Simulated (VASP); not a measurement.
# HfB3 (Pm-3m) in VASP: single point with PBE

Aim: the single point of HfB3 with PBE.

All numbers are computed with VASP 6.6.1; they aren't measurements. Logs are shortened: lines on timing, memory, paths and dates and some standing lists are left out, and cuts for length are marked.

## (1) The cell of the first run

Symmetry: Pm-3m, No. 221, cubic system. Conventional cell: a = 3.392 Å, b = 3.392 Å, c = 3.392 Å, α = 90.00°, β = 90.00°, γ = 90.00°. Within 3.2 Å of Hf (site symmetry m-3m) lie 12 B at 2.40 Å. Within 3.2 Å of B (site symmetry 4/mmm) lie 4 Hf at 2.40 Å and 8 B at 2.40 Å.

## (2) Single point, PBE

Contents of INCAR:

```
PREC = Accurate
ENCUT = 500
EDIFF = 1E-6
ISMEAR = -1
SIGMA = 0.15
LREAL = False
LASPH = True
NELM = 120
ALGO = Normal
ISIF = 2
LWAVE = False
LCHARG = False
GGA = PE
NBANDS = 18
GGA_COMPAT = False
```

Contents of KPOINTS:

```
Automatic mesh
0
Gamma
  12 12 12
```

Contents of POSCAR:

```
HfB3
1.0
    3.3920245077      0.0000000000      0.0000000000
    0.0000000000      3.3920245077      0.0000000000
    0.0000000000      0.0000000000      3.3920245077
Hf B
1 3
Direct
    0.0000000000      0.0000000000      0.0000000000
    0.5000000000      0.5000000000      0.0000000000
    0.5000000000      0.0000000000      0.5000000000
    0.0000000000      0.5000000000      0.5000000000
```

Potentials or basis: VASP PAW PBE potentials, release 64 (Hf_pv, B).

Started as:

```bash
> cat potpaw_PBE.64/Hf_pv/POTCAR potpaw_PBE.64/B/POTCAR > POTCAR
> mpirun -np 1 vasp_std > vasp.out
```

OUTCAR:

```text
PREC = Accurate
   ENCUT = 500
   EDIFF = 1E-6
   ISMEAR = -1
   LREAL = False
   LASPH = True
   NELM = 120
   ISIF = 2
   GGA = PE

 ion  position               nearest neighbor table
   1  0.000  0.000  0.000-   2 2.40   3 2.40   4 2.40   3 2.40   4 2.40   2 2.40   4 2.40   4 2.40
                             2 2.40   3 2.40   3 2.40   2 2.40
   2  0.500  0.500  0.000-   1 2.40   1 2.40   1 2.40   1 2.40
   3  0.500  0.000  0.500-   1 2.40   1 2.40   1 2.40   1 2.40
   4  0.000  0.500  0.500-   1 2.40   1 2.40   1 2.40   1 2.40

  LATTYP: Found a simple cubic cell.
 ALAT       =     3.3920245077

  Lattice vectors:

 A1 = (   3.3920245077,   0.0000000000,   0.0000000000)
 A2 = (   0.0000000000,   3.3920245077,   0.0000000000)
 A3 = (   0.0000000000,   0.0000000000,   3.3920245077)

Analysis of symmetry for initial positions (statically):
=====================================================================
 Subroutine PRICEL returns:
 Original cell was already a primitive cell.

 Routine SETGRP: Setting up the symmetry group for a
 simple cubic supercell.

 Subroutine GETGRP returns: Found 48 space group operations
 (whereof 48 operations were pure point group operations)
 out of a pool of 48 trial point group operations.

The static configuration has the point symmetry O_h .

Analysis of symmetry for dynamics (positions and initial velocities):
=====================================================================
 Subroutine PRICEL returns:
 Original cell was already a primitive cell.

 Routine SETGRP: Setting up the symmetry group for a
 simple cubic supercell.

 Subroutine GETGRP returns: Found 48 space group operations
 (whereof 48 operations were pure point group operations)
 out of a pool of 48 trial point group operations.

The dynamic configuration has the point symmetry O_h .

 Subroutine INISYM returns: Found 48 space group operations
 (whereof 48 operations are pure point group operations),
 and found     1 'primitive' translations

----------------------------------------------------------------------------------------

                                     Primitive cell

  volume of cell :      39.0281

  direct lattice vectors                    reciprocal lattice vectors
     3.392024508  0.000000000  0.000000000     0.294809191  0.000000000  0.000000000
     0.000000000  3.392024508  0.000000000     0.000000000  0.294809191  0.000000000
     0.000000000  0.000000000  3.392024508     0.000000000  0.000000000  0.294809191

  length of vectors
     3.392024508  3.392024508  3.392024508     0.294809191  0.294809191  0.294809191

  position of ions in fractional coordinates (direct lattice)
     0.000000000  0.000000000  0.000000000
     0.500000000  0.500000000  0.000000000
     0.500000000  0.000000000  0.500000000
     0.000000000  0.500000000  0.500000000

  ion indices of the primitive-cell ions
   primitive index   ion index
                 1           1
                 2           2
                 3           3
                 4           4

----------------------------------------------------------------------------------------

 KPOINTS: Automatic mesh

Automatic generation of k-mesh.
 Grid dimensions read from file:
 generate k-points for:   12   12   12

 Generating k-lattice:

  Cartesian coordinates                     Fractional coordinates (reciprocal lattice)
     0.024567433  0.000000000  0.000000000     0.083333333  0.000000000  0.000000000
     0.000000000  0.024567433  0.000000000     0.000000000  0.083333333  0.000000000
     0.000000000  0.000000000  0.024567433     0.000000000  0.000000000  0.083333333

  Length of vectors
     0.024567433  0.024567433  0.024567433

  Shift w.r.t. Gamma in fractional coordinates (k-lattice)
     0.000000000  0.000000000  0.000000000

 Subroutine IBZKPT returns following result:
 ===========================================

 Found     84 irreducible k-points:

 Following reciprocal coordinates:
            Coordinates               Weight
  0.000000  0.000000  0.000000      1.000000
  0.083333  0.000000  0.000000      6.000000
  0.166667  0.000000  0.000000      6.000000
  0.250000  0.000000  0.000000      6.000000
  0.333333  0.000000  0.000000      6.000000
  0.416667  0.000000  0.000000      6.000000
[... 16 lines left out ...]
  0.333333  0.333333  0.000000     12.000000
  0.416667  0.333333  0.000000     24.000000
 [... further k-points ...]
   k-points           NKPTS =     84   k-points in BZ     NKDIM =     84   number of bands    NBANDS=     18
   number of dos      NEDOS =    301   number of ions     NIONS =      4
   total plane-waves  NPLWV =  21952
   dimension x,y,z NGX =    28 NGY =   28 NGZ =   28
   dimension x,y,z NGXF=    56 NGYF=   56 NGZF=   56
   ions per type =               1   3
   NGX,Y,Z   is equivalent  to a cutoff of  13.72, 13.72, 13.72 a.u.
   NGXF,Y,Z  is equivalent  to a cutoff of  27.45, 27.45, 27.45 a.u.
 SYSTEM =  unknown system
   PREC   = accura    normal or accurate (medium, high low for compatibility)
   ISTART =      0    job   : 0-new  1-cont  2-samecut
   ICHARG =      2    charge: 1-file 2-atom 10-const
   ISPIN  =      1    spin polarized calculation?
   LNONCOLLINEAR =      F non collinear calculations
   LSORBIT =      F    spin-orbit coupling
   LASPH  =      T    aspherical Exc in radial PAW
   ENCUT  =  500.0 eV  36.75 Ry    6.06 a.u.   6.18  6.18  6.18*2*pi/ulx,y,z
   NELM   =    120;   NELMIN=  2; NELMDL= -5     # of ELM steps
   EDIFF  = 0.1E-05   stopping-criterion for ELM
   LREAL  =      F    real-space projection
   EDIFFG = 0.1E-04   stopping-criterion for IOM
   NSW    =      0    number of steps for IOM
   IBRION =     -1    ionic relax: 0-MD 1-quasi-New 2-CG
   NFREE  =      0    steps in history (QN), initial steepest desc. (CG)
   ISIF   =      2    stress and relaxation
   ISYM   =      2    0-nonsym 1-usesym 2-fastsym
   POTIM  = 0.5000    time-step for ionic-motion
   TEBEG  =    0.0;   TEEND  =   0.0 temperature during run
   PSTRESS=    0.0 pullay stress
   NELECT =      19.0000    total number of electrons
   NUPDOWN=      -1.0000    fix difference up-down
   EMIN   =  10.00;   EMAX   =-10.00  energy-range for DOS
   EFERMI =   0.00;   METHOD = LEGACY
   ISMEAR =    -1;   SIGMA  =   0.15  broadening in eV -4-tet -1-fermi 0-gaus
   EFERMI_NEDOS =   21; number of points for ismear=-14 and -15
   IALGO  =     38    algorithm
   IMIX   =      4    mixing-type and parameters
     AMIX     =   0.40;   BMIX     =  1.00
     AMIX_MAG =   1.60;   BMIX_MAG =  1.00
  volume/ion in A,a.u.               =       9.76        65.84
  Fermi-wavevector in a.u.,A,eV,Ry     =   1.287855  2.433694 22.566230  1.658571
  Thomas-Fermi vector in A             =   2.419844
   LORBIT       =      0    0 simple, 1 ext, 2 COOP (PROOUT), +10 PAW based schemes
   GGA     = PE    functional components
   LHFCALC =     F    Hartree Fock is set to
   AEXX    =    0.0000 exact exchange contribution
   IVDW    =     0    specifies the selected vdW correction
   LEPSILON=     F    determine dielectric tensor
   LRPA    =     F    only Hartree local field effects (RPA)
 non-spin polarized calculation
  energy-cutoff  :      500.00
  volume of cell :       39.03
 maximum number of plane-waves:      1021
 NGX is ok and might be reduce to    28
   NGX = 13   NGY = 13   NGZ = 13

 number of electron      19.0000004 magnetization

 Free energy of the ion-electron system (eV)
  ---------------------------------------------------
  ext. energy  EPLUGINS =         0.00000000
  ---------------------------------------------------
  free energy    TOTEN  =       -28.26300340 eV

  energy without entropy =      -28.16012079  energy(sigma->0) =      -28.21156210

 E-fermi :   7.1286     XC(G=0): -12.3064

 val. band max:        7.1239177389   @ k =   0.5000   0.0833   0.0833
 cond. band min:       7.1522236181   @ k =   0.1667   0.1667   0.0833
 fundamental gap:      0.0283058792
 Fermi energy:         7.1285762623

 k-point     1 :       0.0000    0.0000    0.0000
  band No.  band energies     occupation
      1     -22.7663      2.00000
      2     -22.7663      2.00000
      3     -22.7663      2.00000
      4      -6.3468      2.00000
      5       2.2193      2.00000
      6       2.2193      2.00000
[... 10 lines left out ...]
     17      13.8564      0.00000
     18      13.8564      0.00000

 k-point     2 :       0.0833    0.0000    0.0000
  band No.  band energies     occupation
      1     -22.7889      2.00000
      2     -22.7637      2.00000
      3     -22.7637      2.00000
      4      -6.2426      2.00000
      5       1.8222      2.00000
      6       2.2687      2.00000
[... 10 lines left out ...]
     17      13.9154      0.00000
     18      14.2632      0.00000

 k-point     3 :       0.1667    0.0000    0.0000
  band No.  band energies     occupation
      1     -22.8500      2.00000
      2     -22.7564      2.00000
      3     -22.7564      2.00000
      4      -5.9373      2.00000
      5       0.9670      2.00000
      6       2.4130      2.00000
[... 10 lines left out ...]
     17      14.0015      0.00000
     18      14.1763      0.00000

 k-point     4 :       0.2500    0.0000    0.0000
  band No.  band energies     occupation
      1     -22.9320      2.00000
      2     -22.7464      2.00000
      3     -22.7464      2.00000
      4      -5.4498      2.00000
      5      -0.0529      2.00000
      6       2.6384      2.00000
[... 10 lines left out ...]
     17      13.8898      0.00000
     18      14.6883      0.00000

 k-point     5 :       0.3333    0.0000    0.0000
  band No.  band energies     occupation
      1     -23.0125      2.00000
      2     -22.7364      2.00000
      3     -22.7364      2.00000
      4      -4.8046      2.00000
      5      -1.1158      2.00000
      6       2.9122      2.00000
[... 10 lines left out ...]
     17      14.0207      0.00000
     18      16.3063      0.00000

 k-point     6 :       0.4167    0.0000    0.0000
  band No.  band energies     occupation
      1     -23.0706      2.00000
      2     -22.7291      2.00000
      3     -22.7291      2.00000
      4      -4.0270      2.00000
      5      -2.1554      2.00000
      6       3.0744      2.00000
[... 10 lines left out ...]
     17      14.1237      0.00000
     18      17.7301      0.00000

 k-point     7 :       0.5000    0.0000    0.0000
  band No.  band energies     occupation
      1     -23.0916      2.00000
      2     -22.7263      2.00000
      3     -22.7263      2.00000
      4      -3.1970      2.00000
      5      -3.0742      2.00000
      6       3.0047      2.00000
[... 10 lines left out ...]
     17      14.1632      0.00000
     18      17.9539      0.00000

 k-point     8 :       0.0833    0.0833    0.0000
  band No.  band energies     occupation
      1     -22.7871      2.00000
      2     -22.7853      2.00000
      3     -22.7610      2.00000
      4      -6.1393      2.00000
      5       1.7624      2.00000
      6       2.0154      2.00000
[... 10 lines left out ...]
     17      14.1445      0.00000
     18      14.3004      0.00000
[... 229 lines left out ...]
     17      14.5110      0.00000
     18      15.3648      0.00000

 k-point    20 :       0.3333    0.2500    0.0000
  band No.  band energies     occupation
      1     -22.9898      2.00000
      2     -22.8990      2.00000
      3     -22.7175      2.00000
      4      -4.0665      2.00000
      5      -0.7479      2.00000
      6       0.8241      2.00000
[... 10 lines left out ...]
     17      14.1673      0.00000
     18      16.1829      0.00000

 k-point    21 :       0.4167    0.2500    0.0000
  band No.  band energies     occupation
      1     -23.0472      2.00000
      2     -22.8910      2.00000
      3     -22.7104      2.00000
      4      -3.4126      2.00000
      5      -1.6217      2.00000
      6       1.1203      2.00000
[... 10 lines left out ...]
     17      14.3753      0.00000
     18      16.4156      0.00000

 k-point    22 :       0.5000    0.2500    0.0000
  band No.  band energies     occupation
      1     -23.0680      2.00000
      2     -22.8880      2.00000
      3     -22.7078      2.00000
      4      -2.9181      2.00000
      5      -2.1916      2.00000
      6       1.2800      2.00000
[... 10 lines left out ...]
     17      14.7574      0.00000
     18      16.7662      0.00000

 k-point    23 :       0.3333    0.3333    0.0000
  band No.  band energies     occupation
      1     -22.9809      2.00000
      2     -22.9757      2.00000
      3     -22.7081      2.00000
      4      -3.5860      2.00000
      5      -0.7834      2.00000
      6       0.3912      2.00000
[... 10 lines left out ...]
     17      15.1730      0.00000
     18      16.7755      0.00000

 k-point    24 :       0.4167    0.3333    0.0000
  band No.  band energies     occupation
      1     -23.0354      2.00000
      2     -22.9698      2.00000
      3     -22.7011      2.00000
      4      -3.0949      2.00000
      5      -1.2128      2.00000
      6       0.5256      2.00000
[... 10 lines left out ...]
     17      15.7773      0.00000
     18      16.3461      0.00000

 [... further k-points ...]

------------------------ aborting loop because EDIFF is reached ----------------------------------------

  FORCE on cell =-STRESS in cart. coord.  units (eV):
  Direction    XX          YY          ZZ          XY          YZ          ZX
  --------------------------------------------------------------------------------------
  -------------------------------------------------------------------------------------
  Total        0.2173653      0.2173653      0.2173653      0.0000000      0.0000000     -0.0000000
  in kB        8.9232681      8.9232681      8.9232681      0.0000000      0.0000000     -0.0000000
  external PRESSURE =       8.9232681 kB  Pullay stress =       0.0000000 kB

 VOLUME and BASIS-vectors are now :
 -----------------------------------------------------------------------------
  energy-cutoff  :      500.00
  volume of cell :       39.03
      direct lattice vectors                 reciprocal lattice vectors
     3.392024508  0.000000000  0.000000000     0.294809191  0.000000000  0.000000000
     0.000000000  3.392024508  0.000000000     0.000000000  0.294809191  0.000000000
     0.000000000  0.000000000  3.392024508     0.000000000  0.000000000  0.294809191

 POSITION                                       TOTAL-FORCE (eV/Angst)
 -----------------------------------------------------------------------------------
      0.00000      0.00000      0.00000         0.000000      0.000000      0.000000
      1.69601      1.69601      0.00000         0.000000      0.000000      0.000000
      1.69601      0.00000      1.69601         0.000000      0.000000      0.000000
      0.00000      1.69601      1.69601         0.000000      0.000000      0.000000
 -----------------------------------------------------------------------------------
    total drift:                               -0.000000     -0.000000     -0.000000

  FREE ENERGIE OF THE ION-ELECTRON SYSTEM (eV)
  ---------------------------------------------------
  free  energy   TOTEN  =       -28.2630034029 eV

  energy  without entropy=      -28.1601207875  energy(sigma->0) =      -28.21156210
```

It took 60 s on 1 thread of Intel Xeon 8259CL, shared host; peak memory 0.19 GiB.

Results:

| Quantity | Value |
| --- | --- |
| Free energy | -28.2630 eV |
| Pressure | 0.9 GPa |

Levels at points of the mesh, in eV from the Fermi level:
```
           k point  band 5  band 6  band 7  band 8  band 9  band 10  band 11  band 12  band 13  band 14
(0.00, 0.00, 0.00)   -4.91   -4.91   -3.17   -3.17   -3.17     2.81     2.81     2.81     2.87     2.87
(0.50, 0.00, 0.00)  -10.20   -4.12   -4.12   -3.86   -0.72     0.69     0.69     2.61     2.84     3.29
(0.50, 0.50, 0.00)   -6.99   -6.93   -6.93   -2.58   -2.58     0.83     1.15     2.97     2.97     3.63
(0.50, 0.50, 0.50)   -7.47   -7.47   -6.54   -3.76   -3.76    -3.76     5.36     5.37     5.37     7.38
```

Caveat: spin-orbit coupling is left out, which moves the levels of the heavy elements.
